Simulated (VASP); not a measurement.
# NiO (Pm-3m) in VASP: single point with PBEsol+U

Aim: the single point of NiO with PBEsol+U.

Program: VASP 6.6.1. These are calculated values, not measurements. Logs are shortened: lines on timing, memory, paths and dates and some standing lists are left out, and cuts for length are marked.

### Step 1. The cell of the first run

The structure is cubic, space group Pm-3m (No. 221). The conventional cell has a = 2.505 Å, b = 2.505 Å, c = 2.505 Å, α = 90.00°, β = 90.00°, γ = 90.00°. Ni (site symmetry m-3m) has 8 O at 2.17 Å and 6 Ni at 2.50 Å within 2.9 Å. O (site symmetry m-3m) has 8 Ni at 2.17 Å and 6 O at 2.50 Å within 2.9 Å.

### Step 2. Single point, PBEsol+U, non-collinear spin, twin_end start, moments held on the sites, spin-orbit coupling

Input file INCAR:

```
  ALGO = Normal
  AMIX = 0.2
  AMIX_MAG = 0.8
  BMIX = 1E-4
  BMIX_MAG = 1E-4
  EDIFF = 1E-6
  ENCUT = 600
  GGA = PS
  GGA_COMPAT = False
  ISIF = 2
  ISMEAR = 0
  ISYM = -1
  I_CONSTRAINED_M = 1
  LAMBDA = 10
  LASPH = True
  LCHARG = False
  LDAU = True
  LDAUJ = 0 0
  LDAUL = 2 -1
  LDAUPRINT = 1
  LDAUTYPE = 2
  LDAUU = 1 0
  LMAXMIX = 4
  LNONCOLLINEAR = True
  LORBIT = 11
  LORBMOM = True
  LREAL = False
  LSORBIT = True
  LWAVE = False
  MAGMOM = 0 0 1.04 0 0 0.44
  M_CONSTR = 0.577 0.577 0.577 0 0 0
  NBANDS = 28
  NELM = 200
  PREC = Accurate
  RWIGS = 1.24 0.66
  SIGMA = 0.05
```

Input file KPOINTS:

```
k-points
0
Gamma
  7 7 7
```

Input file POSCAR:

```
NiO
1.0
    2.5046153800      0.0000000000      0.0000000000
    0.0000000000      2.5046153800      0.0000000000
    0.0000000000      0.0000000000      2.5046153800
Ni O
1 1
Direct
    0.0000000000      0.0000000000      0.0000000000
    0.5000000000      0.5000000000      0.5000000000
```

Potentials or basis: VASP PAW PBE potentials, release 64 (Ni, O).

On the command line:

```sh
$ cat potpaw_PBE.64/Ni/POTCAR potpaw_PBE.64/O/POTCAR > POTCAR
$ mpirun -np 1 vasp_ncl > vasp.out
```

OUTCAR:

```text
AMIX = 0.2
   AMIX_MAG = 0.8
   EDIFF = 1E-6
   ENCUT = 600
   GGA = PS
   ISIF = 2
   ISMEAR = 0
   ISYM = -1
   LASPH = True
   LNONCOLLINEAR = True
   LORBIT = 11
   LREAL = False
   LSORBIT = True
   NELM = 200
   PREC = Accurate

 ion  position               nearest neighbor table
   1  0.000  0.000  0.000-   2 2.17   2 2.17   2 2.17   2 2.17   2 2.17   2 2.17   2 2.17   2 2.17

   2  0.500  0.500  0.500-   1 2.17   1 2.17   1 2.17   1 2.17   1 2.17   1 2.17   1 2.17   1 2.17

IMPORTANT INFORMATION: All symmetrisations will be switched off!
NOSYMM: (Re-)initialisation of all symmetry stuff for point group C_1.

----------------------------------------------------------------------------------------

                                     Primitive cell

  volume of cell :      15.7117

  direct lattice vectors                    reciprocal lattice vectors
     2.504615380  0.000000000  0.000000000     0.399262900  0.000000000  0.000000000
     0.000000000  2.504615380  0.000000000     0.000000000  0.399262900  0.000000000
     0.000000000  0.000000000  2.504615380     0.000000000  0.000000000  0.399262900

  length of vectors
     2.504615380  2.504615380  2.504615380     0.399262900  0.399262900  0.399262900

  position of ions in fractional coordinates (direct lattice)
     0.000000000  0.000000000  0.000000000
     0.500000000  0.500000000  0.500000000

  ion indices of the primitive-cell ions
   primitive index   ion index
                 1           1
                 2           2

----------------------------------------------------------------------------------------

 KPOINTS: k-points

Automatic generation of k-mesh.
 Grid dimensions read from file:
 generate k-points for:    7    7    7

 Generating k-lattice:

  Cartesian coordinates                     Fractional coordinates (reciprocal lattice)
     0.057037557  0.000000000  0.000000000     0.142857143  0.000000000  0.000000000
     0.000000000  0.057037557  0.000000000     0.000000000  0.142857143  0.000000000
     0.000000000  0.000000000  0.057037557     0.000000000  0.000000000  0.142857143

  Length of vectors
     0.057037557  0.057037557  0.057037557

  Shift w.r.t. Gamma in fractional coordinates (k-lattice)
     0.000000000  0.000000000  0.000000000

 Subroutine IBZKPT returns following result:
 ===========================================

 Found    343 irreducible k-points:

 Following reciprocal coordinates:
            Coordinates               Weight
  0.000000  0.000000  0.000000      1.000000
  0.142857  0.000000  0.000000      1.000000
  0.285714  0.000000  0.000000      1.000000
  0.428571  0.000000  0.000000      1.000000
 -0.428571  0.000000  0.000000      1.000000
 -0.285714  0.000000  0.000000      1.000000
[... 16 lines left out ...]
  0.142857  0.428571  0.000000      1.000000
  0.285714  0.428571  0.000000      1.000000
 [... further k-points ...]
   k-points           NKPTS =    343   k-points in BZ     NKDIM =    343   number of bands    NBANDS=     28
   number of dos      NEDOS =    301   number of ions     NIONS =      2
   total plane-waves  NPLWV =   8000
   dimension x,y,z NGX =    20 NGY =   20 NGZ =   20
   dimension x,y,z NGXF=    40 NGYF=   40 NGZF=   40
   ions per type =               1   1
   NGX,Y,Z   is equivalent  to a cutoff of  13.28, 13.28, 13.28 a.u.
   NGXF,Y,Z  is equivalent  to a cutoff of  26.55, 26.55, 26.55 a.u.
 SYSTEM =  unknown system
   PREC   = accura    normal or accurate (medium, high low for compatibility)
   ISTART =      0    job   : 0-new  1-cont  2-samecut
   ICHARG =      2    charge: 1-file 2-atom 10-const
   ISPIN  =      1    spin polarized calculation?
   LNONCOLLINEAR =      T non collinear calculations
   LSORBIT =      T    spin-orbit coupling
   LASPH  =      T    aspherical Exc in radial PAW
   ENCUT  =  600.0 eV  44.10 Ry    6.64 a.u.   5.00  5.00  5.00*2*pi/ulx,y,z
   NELM   =    200;   NELMIN=  2; NELMDL= -5     # of ELM steps
[... 95 lines left out ...]

 number of electron      15.9999992 magnetization       0.0003363      0.0003086     -0.0000388

 Free energy of the ion-electron system (eV)
  ---------------------------------------------------
  ext. energy  EPLUGINS =         0.00000000
  ---------------------------------------------------
  free energy    TOTEN  =       -10.84684835 eV

  energy without entropy =      -10.84298741  energy(sigma->0) =      -10.84491788

 E-fermi :   9.4940     XC(G=0): -13.9639

 val. band max:        9.4809375720   @ k =   0.0000  -0.1429   0.4286
 cond. band min:       9.5269720743   @ k =   0.4286   0.4286  -0.2857
 fundamental gap:      0.0460345023
 Fermi energy:         9.4940077142

 k-point     1 :       0.0000    0.0000    0.0000
  band No.  band energies     occupation
      1     -11.6998      1.00000
      2     -11.6996      1.00000
      3       5.9025      1.00000
      4       5.9025      1.00000
      5       5.9063      1.00000
      6       5.9064      1.00000
[... 733 lines left out ...]
     27      31.6143      0.00000
     28      31.6150      0.00000

 [... further k-points ...]

------------------------ aborting loop because EDIFF is reached ----------------------------------------

  FORCE on cell =-STRESS in cart. coord.  units (eV):
  Direction    XX          YY          ZZ          XY          YZ          ZX
  --------------------------------------------------------------------------------------
  -------------------------------------------------------------------------------------
  Total        0.8954024      0.8954035      0.8955591      0.0000271     -0.0000693     -0.0000500
  in kB       91.3073475     91.3074548     91.3233242      0.0027675     -0.0070644     -0.0051009
  external PRESSURE =      91.3127088 kB  Pullay stress =       0.0000000 kB

 VOLUME and BASIS-vectors are now :
 -----------------------------------------------------------------------------
  energy-cutoff  :      600.00
  volume of cell :       15.71
      direct lattice vectors                 reciprocal lattice vectors
     2.504615380  0.000000000  0.000000000     0.399262900  0.000000000  0.000000000
     0.000000000  2.504615380  0.000000000     0.000000000  0.399262900  0.000000000
     0.000000000  0.000000000  2.504615380     0.000000000  0.000000000  0.399262900

 POSITION                                       TOTAL-FORCE (eV/Angst)
 -----------------------------------------------------------------------------------
      0.00000      0.00000      0.00000         0.000001      0.000000     -0.000000
      1.25231      1.25231      1.25231        -0.000001     -0.000000      0.000000
 -----------------------------------------------------------------------------------
    total drift:                               -0.000000     -0.000001      0.000000

  FREE ENERGIE OF THE ION-ELECTRON SYSTEM (eV)
  ---------------------------------------------------
  free  energy   TOTEN  =       -10.8468483520 eV

  energy  without entropy=      -10.8429874087  energy(sigma->0) =      -10.84491788

 orbital moment (x)

 # of ion     p       d       tot
 ----------------------------------------
  1        -0.000  -0.000  -0.000
  2         0.000   0.000   0.000
 ----------------------------------------
            0.000  -0.000  -0.000

 orbital moment (y)

 # of ion     p       d       tot
 ----------------------------------------
  1        -0.000  -0.000  -0.000
  2         0.000   0.000   0.000
 ----------------------------------------
            0.000  -0.000  -0.000

 orbital moment (z)

 # of ion     p       d       tot
 ----------------------------------------
  1         0.000   0.001   0.001
  2        -0.000   0.000  -0.000
 ----------------------------------------
           -0.000   0.001   0.000

 Spin-Orbit-Coupling matrix elements

 Ion:    1  E_soc:     -0.0389393
 l=   1
     0.0000000    -0.0002311    -0.0002311
    -0.0002311     0.0000000    -0.0002311
    -0.0002311    -0.0002311     0.0000000
 l=   2
     0.0000000    -0.0019090     0.0000000    -0.0019090    -0.0043493
    -0.0019090     0.0000000    -0.0032625    -0.0019091    -0.0010875
     0.0000000    -0.0032625     0.0000000    -0.0032625     0.0000000
    -0.0019090    -0.0019091    -0.0032625     0.0000000    -0.0010875
    -0.0043493    -0.0010875     0.0000000    -0.0010875     0.0000000
 l=   3
     0.0000000     0.0000000     0.0000000     0.0000000     0.0000000     0.0000000     0.0000000
     0.0000000     0.0000000     0.0000000     0.0000000     0.0000000     0.0000000     0.0000000
     0.0000000     0.0000000     0.0000000     0.0000000     0.0000000     0.0000000     0.0000000
     0.0000000     0.0000000     0.0000000     0.0000000     0.0000000     0.0000000     0.0000000
     0.0000000     0.0000000     0.0000000     0.0000000     0.0000000     0.0000000     0.0000000
     0.0000000     0.0000000     0.0000000     0.0000000     0.0000000     0.0000000     0.0000000
     0.0000000     0.0000000     0.0000000     0.0000000     0.0000000     0.0000000     0.0000000

 Ion:    2  E_soc:      0.0003318
 l=   1
     0.0000000     0.0000553     0.0000553
     0.0000553     0.0000000     0.0000553
     0.0000553     0.0000553     0.0000000
 l=   2
     0.0000000     0.0000000     0.0000000     0.0000000     0.0000000
     0.0000000     0.0000000     0.0000000     0.0000000     0.0000000
     0.0000000     0.0000000     0.0000000     0.0000000     0.0000000
     0.0000000     0.0000000     0.0000000     0.0000000     0.0000000
     0.0000000     0.0000000     0.0000000     0.0000000     0.0000000
 l=   3
     0.0000000     0.0000000     0.0000000     0.0000000     0.0000000     0.0000000     0.0000000
     0.0000000     0.0000000     0.0000000     0.0000000     0.0000000     0.0000000     0.0000000
     0.0000000     0.0000000     0.0000000     0.0000000     0.0000000     0.0000000     0.0000000
     0.0000000     0.0000000     0.0000000     0.0000000     0.0000000     0.0000000     0.0000000
     0.0000000     0.0000000     0.0000000     0.0000000     0.0000000     0.0000000     0.0000000
     0.0000000     0.0000000     0.0000000     0.0000000     0.0000000     0.0000000     0.0000000
     0.0000000     0.0000000     0.0000000     0.0000000     0.0000000     0.0000000     0.0000000

 total charge

# of ion       s       p       d       tot
------------------------------------------
    1        0.344   0.445   8.437   9.226
    2        1.596   3.285   0.000   4.881
--------------------------------------------------
tot          1.940   3.730   8.437  14.107

 magnetization (x)

# of ion       s       p       d       tot
------------------------------------------
    1       -0.000  -0.000  -0.001  -0.001
    2       -0.000  -0.000   0.000  -0.000
--------------------------------------------------
tot         -0.000  -0.000  -0.001  -0.002

 magnetization (y)

# of ion       s       p       d       tot
------------------------------------------
    1       -0.000  -0.000  -0.001  -0.001
    2       -0.000  -0.000   0.000  -0.000
--------------------------------------------------
tot         -0.000  -0.000  -0.001  -0.001

 magnetization (z)

# of ion       s       p       d       tot
------------------------------------------
    1        0.000   0.000   0.003   0.003
    2        0.000   0.001   0.000   0.001
--------------------------------------------------
tot          0.000   0.001   0.003   0.004
```

Run time: 14 min. Hardware: 1 thread of Intel Xeon 6975P-C (Granite Rapids), shared host; peak memory 0.37 GiB.

Results:

* Free energy: -10.8468 eV
* Net moment: 0.00 μB per cell
* Valence electrons inside the program's atomic spheres: Ni 9.23; O 4.88

Moments on the atoms (μB; x, y, z):
```
Ni  0.00 0.00 0.00
O   0.00 0.00 0.00
```

Caveat: moments held by a penalty; the PAW data sets were made with another functional, which shifts forces and pressure a little.
